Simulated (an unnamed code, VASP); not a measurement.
# Sn2Bi2O: VASP beside the unnamed code

```xyz
5
Lattice="3.1598 -3.4436 0.0000 3.1598 3.4436 0.0000 0.0000 0.0000 6.0771" Properties=species:S:1:pos:R:3 pbc="T T T"
Sn    1.6193    0.0000    3.0385
Sn    4.7003    0.0000    3.0385
Bi    1.5799    1.7218    0.7029
Bi    1.5799   -1.7218    5.3742
O     0.0000    0.0000    3.0385
```

Alike in both runs: task relaxation of cell and atoms; functional PBE; k mesh 3 × 3 × 2; occupations gaussian, width 0.15 eV; no spin polarisation.

|  | VASP | unnamed code |
| --- | --- | --- |
| version | VASP 6.6.1 | unnamed code |
| potentials or method | VASP PAW PBE potentials, release 64 (Sn_d, Bi_d, O) | scalar-relativistic, plane waves, PAW |
| plane-wave cutoff (eV) | 600 | 420 |
| valence electrons in the cell | 64 | 64 |

VASP gave:

- gap on the k mesh at the Fermi level, each at its own relaxed structure (eV): none
- relaxed volume (Å³/atom): 28.46
- relaxed length of the cell vector where the two differ most in proportion (Å): 5.649

**Question.** Which values does the unnamed code return?

**Answer.** gap on the k mesh at the Fermi level, each at its own relaxed structure (eV): none; relaxed volume (Å³/atom): 28.38; relaxed length of the cell vector where the two differ most in proportion (Å): 5.766.

A gap of «none» marks a metal or a gap that the smearing closes.

The k mesh is coarse, so the values compare programs but aren't converged. Spin-orbit coupling is off throughout.

Time and hardware:

- unnamed code: 13 s of wall time on 1 thread of an AMD EPYC 9R45 (Zen 5), started by `dft run input.yaml --threads 1 --pin off --max-ram 2560MiB --backend cpu --events-out ev --progress --plain --runs-dir out`.

Each time is that of a single run on a host shared with other jobs, which can slow it. The unnamed code's time covers its whole relaxation, of 7 steps. The unnamed code was a development build. These times show the scale of the cost.
